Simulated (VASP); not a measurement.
Runs of VASP 6.6.1 on BN. The structure is that of space group P6_3mc (No. 186), or close to it. The cells are those of the table. 

```tsv
level	potentials or basis	cell	k mesh	cutoff (eV)	grid for exact exchange (PRECFOCK)	share of exact exchange	screening parameter	gap on the mesh (eV)	pressure (GPa)	largest force (eV/Å)
r2SCAN	VASP PAW PBE potentials, release 64 (N_h, B_h)	a = 2.571, b = 2.571, c = 4.255 Å, angles 90.0, 90.0, 120.0°, 4 atoms	12 × 12 × 6	1460	-	-	-	5.76	-12.3	0.04
HSE06	VASP PAW PBE potentials, release 64 (N, B)	a = 2.554, b = 2.554, c = 4.227 Å, angles 90.0, 90.0, 120.0°, 4 atoms	8 × 8 × 4	520	Normal	0.25	0.2079 1/Å	6.85	-8.7	0.03
r2SCAN	VASP PAW PBE potentials, release 64 (N, B)	a = 2.588, b = 2.588, c = 4.282 Å, angles 90.0, 90.0, 120.0°, 4 atoms	12 × 12 × 6	660	-	-	-	(b)	(c)	0.05
r2SCAN	VASP PAW PBE potentials, release 64 (N, B)	a = 2.537, b = 2.537, c = 4.198 Å, angles 90.0, 90.0, 120.0°, 4 atoms	12 × 12 × 6	660	-	-	-	5.70	(a)	0.01
```

Alike in all rows: task single point; no spin polarisation; smearing fermi-dirac 0.05 eV.

Fill in the values left out.

(a) 4.3; (b) 5.77; (c) -17.4.

Caveats: the PAW data sets were made with another functional, which shifts forces and pressure a little; the cell stands under tension (at least some runs); the cell stands under pressure (at least some runs).

A k mesh can miss the band edges.

Wall-clock times with 4 atoms in the input: r2SCAN single point (3 runs), 3.6 to 3.7 min each; HSE06 single point, 24 min. They ran on one MPI rank of various AMD EPYC and Intel Xeon processors. Launch command: `mpirun -np 1 vasp_std > vasp.out`. Each time covers all that its run computed. The hosts were shared, so the times are rough.
